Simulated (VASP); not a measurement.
Here is a VASP 6.6.1 calculation.

The input INCAR:

```
SYSTEM = AlN
  PREC = Accurate
  ENCUT = 520
  EDIFF = 1E-6
  ISMEAR = 0
  SIGMA = 0.05
  LREAL = .False.
  LASPH = .True.
  NELM = 60
  ALGO = Normal
  ISIF = 2
  LWAVE = .False.
  LCHARG = .True.
  GGA = PE
  LELF = .True.
  LVHAR = .True.
  NBANDS = 36
```

KPOINTS

```
regular mesh
0
Gamma
  9 9 1
  0 0 0
```

File POSCAR:

```
AlN
1.0
    3.1302395629      0.0000000000      0.0000000000
   -1.5651197815      2.7108669814      0.0000000000
    0.0000000000      0.0000000000     28.1393661353
N Al
6 6
Direct
    0.3333333333      0.6666666667      0.2665305240
    0.6666666667      0.3333333333      0.3556935071
    0.3333333333      0.6666666667      0.4448564902
    0.6666666667      0.3333333333      0.5340194733
    0.3333333333      0.6666666667      0.6231824564
    0.6666666667      0.3333333333      0.7123454395
    0.6666666667      0.3333333333      0.2876545605
    0.3333333333      0.6666666667      0.3768175436
    0.6666666667      0.3333333333      0.4659805267
    0.3333333333      0.6666666667      0.5551435098
    0.6666666667      0.3333333333      0.6443064929
    0.3333333333      0.6666666667      0.7334694760
```

Potentials or basis: VASP PAW PBE potentials, release 64 (N, Al).

Run with:

```console
$ cat potpaw_PBE.64/N/POTCAR potpaw_PBE.64/Al/POTCAR > POTCAR
$ mpirun -np 1 vasp_std > vasp.out
```

Task: Estimate the largest force.

Result: 2.037 eV/Å.

Task: What does it give for the band gap on the k mesh?

Result: Zero (bands 24 and 25 overlap by 0.30 eV).

Forces in eV/Å, atoms in the order of the input:
```
N    0.000  0.000  1.777
N    0.000  0.000  0.825
N    0.000  0.000  0.670
N    0.000  0.000  0.659
N    0.000  0.000  0.630
N    0.000  0.000  0.394
Al   0.000  0.000 -2.037
Al   0.000  0.000 -0.767
Al   0.000  0.000 -0.674
Al   0.000  0.000 -0.663
Al   0.000  0.000 -0.825
Al   0.000  0.000  0.011
```

Caveat: there is no dipole correction, which matters where the two faces differ.

Cost: the PBE single point behind this (12 atoms in its input) took 2.3 min on one MPI rank of AMD EPYC 9R45 (Zen 5). The host was shared with other jobs, which can slow a run.
